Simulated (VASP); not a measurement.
# DyMgF (P4mm) in VASP: single point with PBE

Aim: the single point of DyMgF with PBE.

Everything below comes from runs of VASP 6.6.1. Logs are shortened: lines on timing, memory, paths and dates and some standing lists are left out, and cuts for length are marked.

### Step 1. The cell of the first run

The structure is tetragonal, space group P4mm (No. 99). Conventional cell: a = 3.029 Å, b = 3.029 Å, c = 7.692 Å, α = 90.00°, β = 90.00°, γ = 90.00°. Dy (site symmetry 4mm) has 4 Dy at 3.03 Å and 1 Mg at 3.21 Å within 4.0 Å. Within 3.3 Å of Mg (site symmetry 4mm) lie 4 F at 2.26 Å and 4 Mg at 3.03 Å and 1 Dy at 3.21 Å. Within 3.1 Å of F (site symmetry 4mm) lie 4 Mg at 2.26 Å and 4 F at 3.03 Å.

The cell was built from a structure type or drawn by symmetry, and may not be a known phase.

### Step 2. Single point, PBE

INCAR

```
SYSTEM = DyMgF
  PREC = Accurate
  ENCUT = 600
  EDIFF = 1E-6
  ISMEAR = 0
  SIGMA = 0.2
  LREAL = .False.
  LASPH = .True.
  NELM = 200
  ALGO = Normal
  ISIF = 2
  LWAVE = .False.
  LCHARG = .False.
  GGA = PE
  NBANDS = 16
  GGA_COMPAT = .False.
  LMAXMIX = 6
```

KPOINTS

```
regular mesh
0
Gamma
  6 6 3
  0 0 0
```

POSCAR

```
DyMgF
1.0
    3.0287315811      0.0000000000      0.0000000000
    0.0000000000      3.0287315811      0.0000000000
    0.0000000000      0.0000000000      7.6917349475
Dy Mg F
1 1 1
Direct
    0.5000000000      0.5000000000      0.9272231072
    0.5000000000      0.5000000000      0.3450740790
    0.0000000000      0.0000000000      0.4374512139
```

Potentials or basis: VASP PAW PBE potentials, release 64 (Dy_3, Mg, F), 4f in core.

Started as:

```bash
$ cat potpaw_PBE.64/Dy_3/POTCAR potpaw_PBE.64/Mg/POTCAR potpaw_PBE.64/F/POTCAR > POTCAR
$ mpirun -np 1 vasp_std > vasp.out
```

OUTCAR:

```text
SYSTEM = DyMgF
   PREC = Accurate
   ENCUT = 600
   EDIFF = 1E-6
   ISMEAR = 0
   LREAL = .False.
   LASPH = .True.
   NELM = 200
   ISIF = 2
   GGA = PE

 ion  position               nearest neighbor table
   1  0.500  0.500  0.927-   2 3.21
   2  0.500  0.500  0.345-   3 2.26   3 2.26   3 2.26   3 2.26   1 3.21
   3  0.000  0.000  0.437-   2 2.26   2 2.26   2 2.26   2 2.26

  LATTYP: Found a simple tetragonal cell.
 ALAT       =     3.0287315811
 C/A-ratio  =     2.5395895085

  Lattice vectors:

 A1 = (   3.0287315811,   0.0000000000,   0.0000000000)
 A2 = (   0.0000000000,   3.0287315811,   0.0000000000)
 A3 = (   0.0000000000,   0.0000000000,   7.6917349475)

Analysis of symmetry for initial positions (statically):
=====================================================================
 Subroutine PRICEL returns:
 Original cell was already a primitive cell.

 Routine SETGRP: Setting up the symmetry group for a
 simple tetragonal supercell.

 Subroutine GETGRP returns: Found  8 space group operations
 (whereof  8 operations were pure point group operations)
 out of a pool of 16 trial point group operations.

The static configuration has the point symmetry C_4v.

Analysis of symmetry for dynamics (positions and initial velocities):
=====================================================================
 Subroutine PRICEL returns:
 Original cell was already a primitive cell.

 Routine SETGRP: Setting up the symmetry group for a
 simple tetragonal supercell.

 Subroutine GETGRP returns: Found  8 space group operations
 (whereof  8 operations were pure point group operations)
 out of a pool of 16 trial point group operations.

The dynamic configuration has the point symmetry C_4v.

 Subroutine INISYM returns: Found  8 space group operations
 (whereof  8 operations are pure point group operations),
 and found     1 'primitive' translations

----------------------------------------------------------------------------------------

                                     Primitive cell

  volume of cell :      70.5579

  direct lattice vectors                    reciprocal lattice vectors
     3.028731581  0.000000000  0.000000000     0.330171220  0.000000000  0.000000000
     0.000000000  3.028731581  0.000000000     0.000000000  0.330171220  0.000000000
     0.000000000  0.000000000  7.691734947     0.000000000  0.000000000  0.130009680

  length of vectors
[... 78 lines left out ...]
   NELM   =    200;   NELMIN=  2; NELMDL= -5     # of ELM steps
   EDIFF  = 0.1E-05   stopping-criterion for ELM
   LREAL  =      F    real-space projection
   EDIFFG = 0.1E-04   stopping-criterion for IOM
   NSW    =      0    number of steps for IOM
   IBRION =     -1    ionic relax: 0-MD 1-quasi-New 2-CG
   NFREE  =      0    steps in history (QN), initial steepest desc. (CG)
   ISIF   =      2    stress and relaxation
   ISYM   =      2    0-nonsym 1-usesym 2-fastsym
   POTIM  = 0.5000    time-step for ionic-motion
   TEBEG  =    0.0;   TEEND  =   0.0 temperature during run
   PSTRESS=    0.0 pullay stress
   NELECT =      18.0000    total number of electrons
   NUPDOWN=      -1.0000    fix difference up-down
   EMIN   =  10.00;   EMAX   =-10.00  energy-range for DOS
   EFERMI =   0.00;   METHOD = LEGACY
   ISMEAR =     0;   SIGMA  =   0.20  broadening in eV -4-tet -1-fermi 0-gaus
   EFERMI_NEDOS =   21; number of points for ismear=-14 and -15
   IALGO  =     38    algorithm
   IMIX   =      4    mixing-type and parameters
     AMIX     =   0.40;   BMIX     =  1.00
     AMIX_MAG =   1.60;   BMIX_MAG =  1.00
  volume/ion in A,a.u.               =      23.52       158.72
  Fermi-wavevector in a.u.,A,eV,Ry     =   1.038286  1.962076 14.667598  1.078038
  Thomas-Fermi vector in A             =   2.172763
   LORBIT       =      0    0 simple, 1 ext, 2 COOP (PROOUT), +10 PAW based schemes
   GGA     = PE    functional components
   LHFCALC =     F    Hartree Fock is set to
   AEXX    =    0.0000 exact exchange contribution
   IVDW    =     0    specifies the selected vdW correction
   LEPSILON=     F    determine dielectric tensor
   LRPA    =     F    only Hartree local field effects (RPA)
 non-spin polarized calculation
 Gauss-broadening in eV      SIGMA  =   0.20
  energy-cutoff  :      600.00
  volume of cell :       70.56
 maximum number of plane-waves:      2384
   NGX = 13   NGY = 13   NGZ = 31

 number of electron      18.0000006 magnetization

 Free energy of the ion-electron system (eV)
  ---------------------------------------------------
  ext. energy  EPLUGINS =         0.00000000
  ---------------------------------------------------
  free energy    TOTEN  =       -10.84114594 eV

  energy without entropy =      -10.80250783  energy(sigma->0) =      -10.82182688

 E-fermi :   2.5784     XC(G=0):  -8.7261

 val. band max:        2.5705649792   @ k =   0.1667   0.0000   0.0000
 cond. band min:       2.6454003365   @ k =   0.3333   0.0000   0.0000
 fundamental gap:      0.0748353573
 Fermi energy:         2.5784058422

 k-point     1 :       0.0000    0.0000    0.0000
  band No.  band energies     occupation
      1     -23.0168      2.00000
      2     -21.0531      2.00000
      3     -20.2662      2.00000
      4     -20.2662      2.00000
      5      -4.6211      2.00000
      6      -4.1788      2.00000
[... 357 lines left out ...]
      3     -21.4505      2.00000
      4     -20.7157      2.00000
      5      -5.4114      2.00000
      6      -5.4114      2.00000
[... 8 lines left out ...]
     15       9.0000      0.00000
     16      10.0666      0.00000

------------------------ aborting loop because EDIFF is reached ----------------------------------------

  FORCE on cell =-STRESS in cart. coord.  units (eV):
  Direction    XX          YY          ZZ          XY          YZ          ZX
  --------------------------------------------------------------------------------------
  -------------------------------------------------------------------------------------
  Total        0.0515000      0.0515000      0.1634805      0.0000000     -0.0000000      0.0000000
  in kB        1.1694228      1.1694228      3.7121935      0.0000000     -0.0000000      0.0000000
  external PRESSURE =       2.0170130 kB  Pullay stress =       0.0000000 kB

 VOLUME and BASIS-vectors are now :
 -----------------------------------------------------------------------------
  energy-cutoff  :      600.00
  volume of cell :       70.56
      direct lattice vectors                 reciprocal lattice vectors
     3.028731581  0.000000000  0.000000000     0.330171220  0.000000000  0.000000000
     0.000000000  3.028731581  0.000000000     0.000000000  0.330171220  0.000000000
     0.000000000  0.000000000  7.691734947     0.000000000  0.000000000  0.130009680

 POSITION                                       TOTAL-FORCE (eV/Angst)
 -----------------------------------------------------------------------------------
      1.51437      1.51437      7.13195         0.000000     -0.000000      0.038950
      1.51437      1.51437      2.65422         0.000000      0.000000      0.024753
      0.00000      0.00000      3.36476        -0.000000      0.000000     -0.063703
 -----------------------------------------------------------------------------------
    total drift:                                0.000000     -0.000000     -0.001280

  FREE ENERGIE OF THE ION-ELECTRON SYSTEM (eV)
  ---------------------------------------------------
  free  energy   TOTEN  =       -10.8411459420 eV

  energy  without entropy=      -10.8025078252  energy(sigma->0) =      -10.82182688
```

Wall time 11 s (1 thread of AMD EPYC 9R45 (Zen 5), shared host); peak memory 0.17 GiB.

What came out:

* Free energy: -10.8411 eV
* Pressure: 0.2 GPa
* Largest force: 0.064 eV/Å
* Band gap on the k mesh: zero (bands 9 and 10 overlap by 1.41 eV)

Forces in eV/Å, atoms in the order of the input:
```
Dy   0.000  0.000  0.039
Mg   0.000  0.000  0.025
F    0.000  0.000 -0.064
```

Stress tensor (GPa, compression positive):
```
0.12 0.00 0.00
0.00 0.12 0.00
0.00 0.00 0.37
```

Levels at points of the mesh, in eV from the Fermi level:
```csv
k point,band 5,band 6,band 7,band 8,band 9,band 10,band 11,band 12,band 13,band 14
"(0.00, 0.00, 0.00)",-7.20,-6.76,-6.76,-4.25,-2.02,-0.70,0.09,1.82,4.99,4.99
"(0.50, 0.00, 0.00)",-8.50,-6.70,-6.65,-0.99,-0.86,0.31,1.14,2.66,3.70,4.07
"(0.50, 0.50, 0.00)",-7.99,-7.99,-6.42,-2.09,0.68,0.68,1.89,4.52,4.52,5.05
```

Caveat: spin-orbit coupling is left out, which moves the levels of the heavy elements; the 4f electrons are frozen in the core, so they carry no moment and show no levels; the run has no spin polarisation.
